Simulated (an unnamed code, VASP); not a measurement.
**CuMo in VASP and in the unnamed code**

```xyz
2
Lattice="2.6787 0.0000 0.0000 -1.3394 2.3198 0.0000 0.0000 0.0000 4.5508" Properties=species:S:1:pos:R:3 pbc="T T T"
Cu    1.3394    0.7733    2.2754
Mo    0.0000    0.0000    0.0000
```

Change from the starting cell: species swapped into the WC type (P-6m2, No. 187).

Alike in both runs: task single point; functional PBE; k mesh 6 × 6 × 4; occupations gaussian, width 0.1 eV; collinear spin.

|  | VASP | unnamed code |
| --- | --- | --- |
| version | VASP 6.6.1 | unnamed code |
| potentials or method | VASP PAW PBE potentials, release 64 (Cu, Mo_sv) | scalar-relativistic, plane waves, PAW |
| plane-wave cutoff (eV) | 520 | 420 |
| valence electrons in the cell | 25 | 33 |

```tsv
	VASP	unnamed code	unnamed code less VASP
gap on the k mesh at the Fermi level (eV)	none	none	-
pressure (GPa)	0.4	0.2	-0.27
traceless stress, the component that is largest in VASP (GPa)	0.04	-0.22	-0.254
net moment per atom (μB)	0.00	0.00	0.000
```

A gap of «none» marks a metal or a gap that the smearing closes. With one functional, cell and mesh, what is left measures potentials, basis and numerics. VASP's potentials hold 25 valence electrons a cell and the unnamed code's 33, so a difference there can come from the potentials and not from the codes. The unnamed code's warnings: seeded moment not kept.

The k mesh is coarse, so the values compare programs but aren't converged.

How long it took:

|  | VASP | unnamed code |
| --- | --- | --- |
| wall time | not given | 4 s |
| run on | 1 core | 1 thread |
| processor | AMD EPYC 7R13 | Arm Neoverse V2 |
| launch command | `mpirun -np 1 vasp_std > vasp.out` | `dft run input.yaml --threads 1 --pin off --max-ram 2560MiB --backend cpu --events-out ev --progress --plain --runs-dir out` |

Each time is that of a single run on a host shared with other jobs, which can slow it. A run may also have computed things that aren't shown. The unnamed code was a development build.
